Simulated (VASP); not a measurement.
# RbHoBr4 (P4/mmm) in VASP: vibrations by perturbation theory with PBE

Aim: the vibrations by perturbation theory of RbHoBr4 with PBE.

All numbers are computed with VASP 6.6.1; they aren't measurements. Logs are shortened: lines on timing, memory, paths and dates and some standing lists are left out, and cuts for length are marked.

## Step 1: The cell of the first run

The structure is tetragonal, space group P4/mmm (No. 123). Conventional cell: a = 5.527 Å, b = 5.527 Å, c = 9.082 Å, α = 90.00°, β = 90.00°, γ = 90.00°. Rb (site symmetry 4/mmm) has 16 Br at 4.29 to 5.32 Å and 4 Rb at 5.53 Å within 5.6 Å. Within 3.6 Å of Ho (site symmetry 4/mmm) lie 6 Br at 2.76 Å. Within 3.6 Å of Br (site symmetry 4mm) lie 1 Ho at 2.76 Å and 1 Br at 3.56 Å. Within 3.6 Å of Br (site symmetry mmm) lie 2 Ho at 2.76 Å.

## Step 2: Vibrations by perturbation theory, PBE

The input, INCAR:

```
SYSTEM = RbHoBr4
PREC = Accurate
ENCUT = 500
EDIFF = 1E-8
ISMEAR = 0
SIGMA = 0.01
LREAL = .FALSE.
LASPH = .TRUE.
NELM = 200
ALGO = Normal
ISIF = 2
LWAVE = .FALSE.
LCHARG = .FALSE.
GGA = PE
IBRION = 8
NSW = 1
LEPSILON = .TRUE.
GGA_COMPAT = .FALSE.
LMAXMIX = 6
KPAR = 4
```

The input, KPOINTS:

```
regular mesh
0
G
  4 4 4
  0 0 0
```

The input, POSCAR:

```
RbHoBr4
1.0
    5.5270344124      0.0000000000      0.0000000000
    0.0000000000      5.5270344124      0.0000000000
    0.0000000000      0.0000000000      9.0816754382
Rb Ho Br
1 1 4
Direct
    0.0000000000      0.0000000000      0.0000000000
    0.5000000000      0.5000000000      0.5000000000
    0.5000000000      0.5000000000      0.8039637733
    0.5000000000      0.5000000000      0.1960362267
    0.5000000000      0.0000000000      0.5000000000
    0.0000000000      0.5000000000      0.5000000000
```

Potentials or basis: VASP PAW PBE potentials, release 64 (Rb_sv, Ho_3, Br), 4f in core.

Launch:

```sh
> cat potpaw_PBE.64/Rb_sv/POTCAR potpaw_PBE.64/Ho_3/POTCAR potpaw_PBE.64/Br/POTCAR > POTCAR
> mpirun -np 4 vasp_std > vasp.out
```

OUTCAR:

```text
SYSTEM = RbHoBr4
   PREC = Accurate
   ENCUT = 500
   EDIFF = 1E-8
   ISMEAR = 0
   LREAL = .FALSE.
   LASPH = .TRUE.
   NELM = 200
   ISIF = 2
   GGA = PE
   IBRION = 8
   NSW = 1
   LEPSILON = .TRUE.

 ion  position               nearest neighbor table
   1  0.000  0.000  0.000-   3 4.29   4 4.29   3 4.29   4 4.29   3 4.29   4 4.29   3 4.29   4 4.29

   2  0.500  0.500  0.500-   3 2.76   4 2.76   5 2.76   6 2.76   5 2.76   6 2.76
   3  0.500  0.500  0.804-   2 2.76   1 4.29   1 4.29   1 4.29   1 4.29
   4  0.500  0.500  0.196-   2 2.76   1 4.29   1 4.29   1 4.29   1 4.29
   5  0.500  0.000  0.500-   2 2.76   2 2.76
   6  0.000  0.500  0.500-   2 2.76   2 2.76

  LATTYP: Found a simple tetragonal cell.
 ALAT       =     5.5270344124
 C/A-ratio  =     1.6431371257

  Lattice vectors:

 A1 = (   5.5270344124,   0.0000000000,   0.0000000000)
 A2 = (   0.0000000000,   5.5270344124,   0.0000000000)
 A3 = (   0.0000000000,   0.0000000000,   9.0816754382)

Analysis of symmetry for initial positions (statically):
=====================================================================
 Subroutine PRICEL returns:
 Original cell was already a primitive cell.

[... 868 lines left out ...]
  1Z     0.000000    0.000000   -0.015100   -0.000000    0.000000    0.797963    0.000000    0.000000   -0.246878    0.000000    0.000000   -0.246878    0.000000   -0.000000   -0.144554    0.000000   -0.000000   -0.144554
  2X    -0.001572   -0.000000    0.000000   -3.933484   -0.000000    0.000000   -0.106349    0.000000    0.000000   -0.106349    0.000000    0.000000   -0.351871   -0.000000    0.000000    4.499623   -0.000000    0.000000
  2Y     0.000000   -0.001572    0.000000    0.000000   -3.933484    0.000000   -0.000000   -0.106349    0.000000   -0.000000   -0.106349    0.000000    0.000000    4.499623    0.000000    0.000000   -0.351871    0.000000
  2Z     0.000000    0.000000    0.795093    0.000000   -0.000000   -7.845618    0.000000    0.000000    3.414952    0.000000    0.000000    3.414952    0.000000    0.000000    0.110310   -0.000000   -0.000000    0.110310
  3X    -0.127159    0.000000    0.000000   -0.099462    0.000000    0.000000   -0.374761    0.000000    0.000000    0.049206    0.000000    0.000000   -0.090244    0.000000    0.000000    0.642420    0.000000    0.000000
  3Y     0.000000   -0.127159    0.000000    0.000000   -0.099462    0.000000    0.000000   -0.374761    0.000000    0.000000    0.049206    0.000000    0.000000    0.642420    0.000000    0.000000   -0.090244   -0.000000
  3Z     0.000000   -0.000000   -0.245428   -0.000000    0.000000    3.404117    0.000000    0.000000   -5.796749    0.000000    0.000000    1.950419    0.000000   -0.000000    0.343820    0.000000    0.000000    0.343820
  4X    -0.127159    0.000000    0.000000   -0.099462    0.000000    0.000000    0.049206    0.000000    0.000000   -0.374761    0.000000    0.000000   -0.090244    0.000000    0.000000    0.642420    0.000000    0.000000
  4Y     0.000000   -0.127159    0.000000    0.000000   -0.099462    0.000000    0.000000    0.049206    0.000000    0.000000   -0.374761    0.000000    0.000000    0.642420    0.000000    0.000000   -0.090244   -0.000000
  4Z     0.000000   -0.000000   -0.245428   -0.000000    0.000000    3.404117    0.000000    0.000000    1.950419    0.000000    0.000000   -5.796749    0.000000   -0.000000    0.343820    0.000000    0.000000    0.343820
  5X    -0.010265   -0.000000    0.000000   -0.354091   -0.000000    0.000000   -0.093238   -0.000000    0.000000   -0.093238    0.000000    0.000000   -0.357303   -0.000000    0.000000    0.908136   -0.000000    0.000000
  5Y     0.000000   -0.001996    0.000000    0.000000    4.506344    0.000000    0.000000    0.642024    0.000000    0.000000    0.642024    0.000000    0.000000   -6.689913    0.000000    0.000000    0.901517    0.000000
  5Z     0.000000    0.000000   -0.142761    0.000000    0.000000    0.114152    0.000000    0.000000    0.345166    0.000000    0.000000    0.345166    0.000000    0.000000   -0.501963    0.000000    0.000000   -0.159759
  6X    -0.001996   -0.000000    0.000000    4.506344   -0.000000    0.000000    0.642024    0.000000    0.000000    0.642024   -0.000000    0.000000    0.901517   -0.000000    0.000000   -6.689913   -0.000000    0.000000
  6Y     0.000000   -0.010265    0.000000    0.000000   -0.354091    0.000000    0.000000   -0.093238    0.000000   -0.000000   -0.093238    0.000000    0.000000    0.908136    0.000000    0.000000   -0.357303    0.000000
  6Z     0.000000    0.000000   -0.142761    0.000000    0.000000    0.114152    0.000000    0.000000    0.345166    0.000000    0.000000    0.345166    0.000000    0.000000   -0.159759    0.000000    0.000000   -0.501963

 Eigenvectors and eigenvalues of the dynamical matrix
 ----------------------------------------------------

   1 f  =    5.080812 THz    31.923682 2PiTHz  169.477639 cm-1    21.012540 meV
             X         Y         Z           dx          dy          dz
      0.000000  0.000000  0.000000    -0.001423   -0.001094   -0.000000
      2.763517  2.763517  4.540838    -0.342502   -0.263287   -0.000000
      2.763517  2.763517  7.301338    -0.059805   -0.045973    0.000000
      2.763517  2.763517  1.780337    -0.059805   -0.045973   -0.000000
      2.763517  0.000000  4.540838    -0.090605    0.541327    0.000000
      0.000000  2.763517  4.540838     0.704197   -0.069649   -0.000000
[... 145 lines left out ...]
  18 f/i=    1.027527 THz     6.456143 2PiTHz   34.274612 cm-1     4.249508 meV
             X         Y         Z           dx          dy          dz
      0.000000  0.000000  0.000000    -0.458366   -0.784035    0.000000
      2.763517  2.763517  4.540838     0.072664    0.124292    0.000000
      2.763517  2.763517  7.301338     0.132465    0.226581    0.000000
      2.763517  2.763517  1.780337     0.132465    0.226581    0.000000
      2.763517  0.000000  4.540838     0.025156    0.102890    0.000000
      0.000000  2.763517  4.540838     0.060152    0.043029    0.000000

--------------------------------------------------------------------------------------------------------

 MACROSCOPIC STATIC DIELECTRIC TENSOR IONIC CONTRIBUTION
 ------------------------------------------------------
           5.434179    -0.000000    -0.000000
          -0.000000     5.434179    -0.000000
          -0.000000    -0.000000     1.078294
 ------------------------------------------------------

 ELASTIC MODULI CONTR FROM IONIC RELAXATION (kBar)
 Direction    XX          YY          ZZ          XY          YZ          ZX
 --------------------------------------------------------------------------------
 XX          -6.0794     -6.0794    -41.4157      0.0000      0.0000      0.0000
 YY          -6.0794     -6.0794    -41.4157      0.0000      0.0000      0.0000
 ZZ         -41.4157    -41.4157   -282.1433      0.0000      0.0000      0.0000
 XY           0.0000      0.0000      0.0000      0.0000      0.0000      0.0000
 YZ           0.0000      0.0000      0.0000      0.0000   -169.1124     -0.0000
 ZX           0.0000      0.0000      0.0000      0.0000     -0.0000   -158.5163
 --------------------------------------------------------------------------------

 PIEZOELECTRIC TENSOR IONIC CONTR  for field in x, y, z        (C/m^2)
          XX          YY          ZZ          XY          YZ          ZX
  --------------------------------------------------------------------------------
  x    -0.00000    -0.00000    -0.00000     0.00000    -0.00000     0.00000
  y     0.00000     0.00000     0.00000     0.00000    -0.00000    -0.00000
  z    -0.00000    -0.00000    -0.00000     0.00000     0.00000     0.00000
```

OSZICAR:

```text
N       E                     dE             d eps       ncg     rms          rms(c)
DAV:   1     0.451655586529E+03    0.45166E+03   -0.17382E+04   988   0.138E+03
DAV:   2     0.384806483777E+02   -0.41317E+03   -0.40453E+03  1650   0.447E+02
DAV:   3    -0.214240526615E+02   -0.59905E+02   -0.58985E+02  1592   0.127E+02
DAV:   4    -0.233331844971E+02   -0.19091E+01   -0.19047E+01  1432   0.219E+01
[... 468 lines left out ...]
RMM:  15    -0.154623062850E+00   -0.15437E-08    0.16392E-07  3054   0.127E-04    0.139E-06
RMM:  16    -0.154623067918E+00   -0.50681E-08    0.14041E-07  2805   0.123E-04    0.225E-06
RMM:  17    -0.154623065963E+00    0.19552E-08    0.27163E-07  2724   0.119E-04    0.759E-07
RMM:  18    -0.154623068271E+00   -0.23085E-08    0.76869E-08  2780   0.118E-04    0.124E-06
 Linear response finished
```

Wall time 25 min (4 MPI ranks of Intel Xeon 6975P-C (Granite Rapids), shared host); peak memory 1 GiB.

Results:

```
Electronic dielectric tensor (diagonal)                 : 2.84, 2.84, 2.75
Born charges (mean of the diagonal)                     : Rb +1.35; Ho +4.07; Br -1.25, -1.46 (each value once) e
Highest phonon frequency at Γ, LO-TO splitting left out : 169 cm⁻¹
Most unstable mode                                      : 34i cm⁻¹
```

Phonon frequencies in cm⁻¹ (negative: imaginary):
```
              q point                                                frequencies
(0.000, 0.000, 0.000)  -34 -34 -20 0 0 0 28 28 34 38 38 48 48 63 157 162 169 169
```

Electronic dielectric tensor:
```
2.84 0.00 0.00
0.00 2.84 0.00
0.00 0.00 2.75
```

Born effective charge tensors (e):
atom 1, Rb
```
1.32 0.00 0.00
0.00 1.32 0.00
0.00 0.00 1.41
```
atom 2, Ho
```
4.38 0.00 0.00
0.00 4.38 0.00
0.00 0.00 3.44
```
atom 3, Br
```
-0.88  0.00  0.00
 0.00 -0.88  0.00
 0.00  0.00 -1.98
```
atom 4, Br
```
-0.88  0.00  0.00
 0.00 -0.88  0.00
 0.00  0.00 -1.98
```
atom 5, Br
```
-0.54  0.00  0.00
 0.00 -3.40  0.00
 0.00  0.00 -0.44
```
atom 6, Br
```
-3.40  0.00  0.00
 0.00 -0.54  0.00
 0.00  0.00 -0.44
```

Caveat: some modes are imaginary; spin-orbit coupling is left out, which moves the levels of the heavy elements; the 4f electrons are frozen in the core, so they carry no moment and show no levels; the run has no spin polarisation.
